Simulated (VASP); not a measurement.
# Sc12H (a cell with a defect) in VASP: further runs, part 2 of 2

VASP 6.6.1.

## 4. Single point, PBE+D3(BJ)

INCAR

```
SYSTEM = Sc12H
ALGO = Normal
EDIFF = 1E-6
ENCUT = 520
GGA = PE
ISIF = 2
ISMEAR = 0
IVDW = 12
LASPH = .TRUE.
LCHARG = .FALSE.
LREAL = .FALSE.
LWAVE = .FALSE.
NBANDS = 78
NELM = 100
PREC = Accurate
SIGMA = 0.15
```

KPOINTS

```
k-points
0
G
  3 2 3
  0 0 0
```

POSCAR

```
Sc12H
1.0
    6.6200000000      0.0000000000      0.0000000000
   -4.9650000000      8.5996320000      0.0000000000
    0.0000000000      0.0000000000      5.2761400000
Sc H
12 1
Direct
    0.0010787009     -0.0012876132     -0.0034231465
    0.1638450840      0.2197849861      0.4960107200
    0.0030700614      0.3346311796     -0.0035211348
    0.1678437264      0.5530484328      0.4994812495
   -0.0011913244      0.6664703792      0.0139192667
    0.1722644083      0.8949221316      0.4987295637
    0.5007101890     -0.0006728195     -0.0032457440
    0.6695151998      0.2227197629      0.4961090873
    0.5009793242      0.3327186559     -0.0040237750
    0.6587346780      0.5520601347      0.4987991221
    0.4982302251      0.6647440263     -0.0029790718
    0.6672113876      0.8884111553      0.4964172672
   -0.0014224370      0.6675370527      0.4514078474
```

Potentials or basis: VASP PAW PBE potentials, release 64 (Sc_sv, H).

Launch:

```sh
cat potpaw_PBE.64/Sc_sv/POTCAR potpaw_PBE.64/H/POTCAR > POTCAR
mpirun -np 1 vasp_std > vasp.out
```

OUTCAR:

```text
SYSTEM = Sc12H
   EDIFF = 1E-6
   ENCUT = 520
   GGA = PE
   ISIF = 2
   ISMEAR = 0
   IVDW = 12
   LASPH = .TRUE.
   LREAL = .FALSE.
   NELM = 100
   PREC = Accurate
 IVDW          = 12

 ion  position               nearest neighbor table
   1  0.001  0.999  0.997-   6 3.23   6 3.25   2 3.25   2 3.25  12 3.26  12 3.26   5 3.29   7 3.30
                             9 3.31   7 3.32  11 3.32   3 3.33
   2  0.164  0.220  0.496-   1 3.25   6 3.25   1 3.25   3 3.25   3 3.26   9 3.27   9 3.27   8 3.29
                            10 3.29  12 3.29   4 3.30   8 3.33
   3  0.003  0.335  0.996-   4 3.23   4 3.25   2 3.25   8 3.26   2 3.26   8 3.26  11 3.28   9 3.31
                             5 3.31   9 3.31   7 3.33   1 3.33
   4  0.168  0.553  0.499-  13 1.97   5 3.22   3 3.23  11 3.24   3 3.25  10 3.25  11 3.26   8 3.29
                             2 3.30  12 3.32   5 3.34  10 3.37   6 3.38
   5  0.999  0.666  0.014-   4 3.22  10 3.22   6 3.23   1 3.29   9 3.31  11 3.31   3 3.31   7 3.32
                            11 3.32   4 3.34  10 3.34   6 3.35
   6  0.172  0.895  0.499-  13 1.97   5 3.23   1 3.23   7 3.23   1 3.25   7 3.25   2 3.25   8 3.27
                            12 3.31  12 3.31   5 3.35   4 3.38  10 3.40
   7  0.501  0.999  0.997-   6 3.23   6 3.25  12 3.25  12 3.26   8 3.26   8 3.27   1 3.30   9 3.31
                            11 3.31   5 3.32   1 3.32   3 3.33
   8  0.670  0.223  0.496-   3 3.26   9 3.26   9 3.26   3 3.26   7 3.26   7 3.27   6 3.27   2 3.29
                             4 3.29  10 3.31  12 3.31   2 3.33
   9  0.501  0.333  0.996-  10 3.23  10 3.26   8 3.26   8 3.26   2 3.27   2 3.27   3 3.31  11 3.31
                             5 3.31   7 3.31   1 3.31   3 3.31
  10  0.659  0.552  0.499-  13 1.96   5 3.22   9 3.23  11 3.24  11 3.25   4 3.25   9 3.26   2 3.29
                             8 3.31  12 3.31   5 3.34   4 3.37   6 3.40
  11  0.498  0.665  0.997-   4 3.24  10 3.24  10 3.25   4 3.26  12 3.26  12 3.27   3 3.28   9 3.31
                             5 3.31   7 3.31   5 3.32   1 3.32
  12  0.667  0.888  0.496-   7 3.25   7 3.26   1 3.26   1 3.26  11 3.26  11 3.27   2 3.29   6 3.31
                             6 3.31   8 3.31  10 3.31   4 3.32
  13  0.999  0.668  0.451-  10 1.96   4 1.97   6 1.97

  LATTYP: Found a simple monoclinic cell.
 ALAT       =     6.6200000000
 B/A-ratio  =     0.7970000000
 C/A-ratio  =     1.3228756170
 COS(beta)  =    -0.1889822420

  Lattice vectors:

 A1 = (   6.6200000000,   0.0000000000,   0.0000000000)
 A2 = (   0.0000000000,   0.0000000000,   5.2761400000)
 A3 = (  -1.6550000000,  -8.5996320000,   0.0000000000)

Analysis of symmetry for initial positions (statically):
=====================================================================
 Subroutine PRICEL returns:
 Original cell was already a primitive cell.

 Routine SETGRP: Setting up the symmetry group for a
 simple monoclinic supercell.

 Subroutine GETGRP returns: Found  1 space group operations
 (whereof  1 operations were pure point group operations)
 out of a pool of  4 trial point group operations.

The static configuration has the point symmetry C_1 .

Analysis of symmetry for dynamics (positions and initial velocities):
=====================================================================
 Subroutine PRICEL returns:
 Original cell was already a primitive cell.

 Routine SETGRP: Setting up the symmetry group for a
 simple monoclinic supercell.

 Subroutine GETGRP returns: Found  1 space group operations
 (whereof  1 operations were pure point group operations)
[... 118 lines left out ...]
 SYSTEM =  Sc12H
   PREC   = accura    normal or accurate (medium, high low for compatibility)
   ISTART =      0    job   : 0-new  1-cont  2-samecut
   ICHARG =      2    charge: 1-file 2-atom 10-const
   ISPIN  =      1    spin polarized calculation?
   LNONCOLLINEAR =      F non collinear calculations
   LSORBIT =      F    spin-orbit coupling
   LASPH  =      T    aspherical Exc in radial PAW
   ENCUT  =  520.0 eV  38.22 Ry    6.18 a.u.  12.31 18.46  9.81*2*pi/ulx,y,z
   NELM   =    100;   NELMIN=  2; NELMDL= -5     # of ELM steps
   EDIFF  = 0.1E-05   stopping-criterion for ELM
   LREAL  =      F    real-space projection
   EDIFFG = 0.1E-04   stopping-criterion for IOM
   NSW    =      0    number of steps for IOM
   IBRION =     -1    ionic relax: 0-MD 1-quasi-New 2-CG
   NFREE  =      0    steps in history (QN), initial steepest desc. (CG)
   ISIF   =      2    stress and relaxation
   ISYM   =      2    0-nonsym 1-usesym 2-fastsym
   POTIM  = 0.5000    time-step for ionic-motion
   TEBEG  =    0.0;   TEEND  =   0.0 temperature during run
   PSTRESS=    0.0 pullay stress
   NELECT =     133.0000    total number of electrons
   NUPDOWN=      -1.0000    fix difference up-down
   EMIN   =  10.00;   EMAX   =-10.00  energy-range for DOS
   EFERMI =   0.00;   METHOD = LEGACY
   ISMEAR =     0;   SIGMA  =   0.15  broadening in eV -4-tet -1-fermi 0-gaus
   EFERMI_NEDOS =   21; number of points for ismear=-14 and -15
   IALGO  =     38    algorithm
   IMIX   =      4    mixing-type and parameters
     AMIX     =   0.40;   BMIX     =  1.00
     AMIX_MAG =   1.60;   BMIX_MAG =  1.00
  volume/ion in A,a.u.               =      23.11       155.92
  Fermi-wavevector in a.u.,A,eV,Ry     =   1.247788  2.357977 21.183915  1.556974
  Thomas-Fermi vector in A             =   2.381904
   LORBIT       =      0    0 simple, 1 ext, 2 COOP (PROOUT), +10 PAW based schemes
   GGA     = PE    functional components
   LHFCALC =     F    Hartree Fock is set to
   AEXX    =    0.0000 exact exchange contribution
   IVDW    =    12    specifies the selected vdW correction
   LEPSILON=     F    determine dielectric tensor
   LRPA    =     F    only Hartree local field effects (RPA)
 non-spin polarized calculation
 Gauss-broadening in eV      SIGMA  =   0.15
  energy-cutoff  :      520.00
  volume of cell :      300.37
 maximum number of plane-waves:      8103
 NGX is ok and might be reduce to    50

 number of electron     133.0000001 magnetization

 Free energy of the ion-electron system (eV)
  ---------------------------------------------------
  ext. energy  EPLUGINS =         0.00000000
  ---------------------------------------------------
  free energy    TOTEN  =       -79.33720588 eV

  energy without entropy =      -79.02930716  energy(sigma->0) =      -79.18325652

 E-fermi :   3.6283     XC(G=0):  -9.8569

 val. band max:        3.6196861520   @ k =   0.3333   0.0000   0.0000
 cond. band min:       3.6344956994   @ k =   0.3333   0.5000   0.0000
 fundamental gap:      0.0148095474
 Fermi energy:         3.6282771375

 k-point     1 :       0.0000    0.0000    0.0000
  band No.  band energies     occupation
      1     -45.9361      2.00000
      2     -45.8062      2.00000
      3     -45.7793      2.00000
      4     -45.7669      2.00000
      5     -45.7589      2.00000
      6     -45.7553      2.00000
[... 799 lines left out ...]
     77       4.5723      0.00000
     78       4.6653      0.00000

------------------------ aborting loop because EDIFF is reached ----------------------------------------

 Edisp (eV)   -4.71058

 E8    (eV) :    -2.2639

  FORCE on cell =-STRESS in cart. coord.  units (eV):
  Direction    XX          YY          ZZ          XY          YZ          ZX
  --------------------------------------------------------------------------------------
  -------------------------------------------------------------------------------------
  Total      -4.16493    -4.15839    -7.56700    -0.01659    -0.04648     0.00720
  in kB     -22.21593   -22.18101   -40.36267    -0.08849    -0.24791     0.03842
  external pressure =      -28.25 kB  Pullay stress =        0.00 kB

 VOLUME and BASIS-vectors are now :
 -----------------------------------------------------------------------------
  energy-cutoff  :      520.00
  volume of cell :      300.37
      direct lattice vectors                 reciprocal lattice vectors
     6.620000000  0.000000000  0.000000000     0.151057402  0.087213034  0.000000000
    -4.965000000  8.599632000  0.000000000     0.000000000  0.116284046  0.000000000
     0.000000000  0.000000000  5.276140000     0.000000000  0.000000000  0.189532499

 POSITION                                       TOTAL-FORCE (eV/Angst)
 -----------------------------------------------------------------------------------
     -4.95147      8.58856      5.25808        -0.012192     -0.006976      0.012326
     -0.00658      1.89007      2.61702         0.005236      0.003427      0.007526
     -1.64112      2.87771      5.25756        -0.017526     -0.010736      0.013557
     -1.63476      4.75601      2.63533         0.016371     -0.004020      0.030572
      3.30309      5.73140      0.07344         0.022143     -0.002492      0.119313
     -3.30290      7.69600      2.63137         0.001499     -0.006414      0.030681
     -1.64696      8.59385      5.25902        -0.015206      0.007979      0.012752
      3.32639      1.91531      2.61754        -0.009816     -0.004128      0.007920
      1.66453      2.86126      5.25491        -0.016847      0.013358      0.007054
      1.61984      4.74751      2.63173        -0.007153     -0.007246      0.040670
     -0.00217      5.71655      5.26042         0.008934      0.009004      0.020070
      0.00598      7.64001      2.61917        -0.006769     -0.002585      0.011333
      3.29626      5.74057      2.38169         0.031324      0.010829     -0.313773
 -----------------------------------------------------------------------------------
    total drift:                                0.000336     -0.000784      0.000900

  FREE ENERGIE OF THE ION-ELECTRON SYSTEM (eV)
  ---------------------------------------------------
  free  energy   TOTEN  =       -84.0477889762 eV

  energy  without entropy=      -83.7398902500  energy(sigma->0) =      -83.89383961
```

Wall time 8.3 min (1 thread of Intel Xeon 8481C, shared host); peak memory 0.48 GiB.

What came out:

```
Free energy                : -84.0478 eV
Pressure                   : -2.8 GPa
Largest force              : 0.316 eV/Å
Band gap on the k mesh     : zero (an odd number of electrons rules out a gap without spin polarisation)
Dispersion energy per atom : -0.362 eV
```

Forces on the atoms (eV/Å):
```
Sc  -0.012 -0.007  0.012
Sc   0.005  0.003  0.008
Sc  -0.018 -0.011  0.014
Sc   0.016 -0.004  0.031
Sc   0.022 -0.002  0.119
Sc   0.001 -0.006  0.031
Sc  -0.015  0.008  0.013
Sc  -0.010 -0.004  0.008
Sc  -0.017  0.013  0.007
Sc  -0.007 -0.007  0.041
Sc   0.009  0.009  0.020
Sc  -0.007 -0.003  0.011
H    0.031  0.011 -0.314
```

Stress tensor (GPa, compression positive):
```
-2.22 -0.01  0.00
-0.01 -2.22 -0.02
 0.00 -0.02 -4.04
```

Caveat: the k points lie up to 0.40 Å⁻¹ apart, too coarse for converged energies and pressures of a metal.

## 5. Summary

| cell | gap on the mesh (eV) | pressure (GPa) | largest force (eV/Å) |
| --- | --- | --- | --- |
| as given, atomic positions A | none | -2.8 | 0.01 |
| as given, atomic positions B | none | -2.8 | 0.31 |
| as given, atomic positions C | none | -2.8 | 0.32 |

Alike in all rows: task single point; level PBE+D3(BJ); potentials or basis VASP PAW PBE potentials, release 64 (Sc_sv, H); no spin polarisation; k mesh 3 × 2 × 3; cutoff (eV) 520; smearing gaussian 0.15 eV.

Caveats: all runs use coarse meshes.

Absolute energies hang on the potentials; compare differences alone.
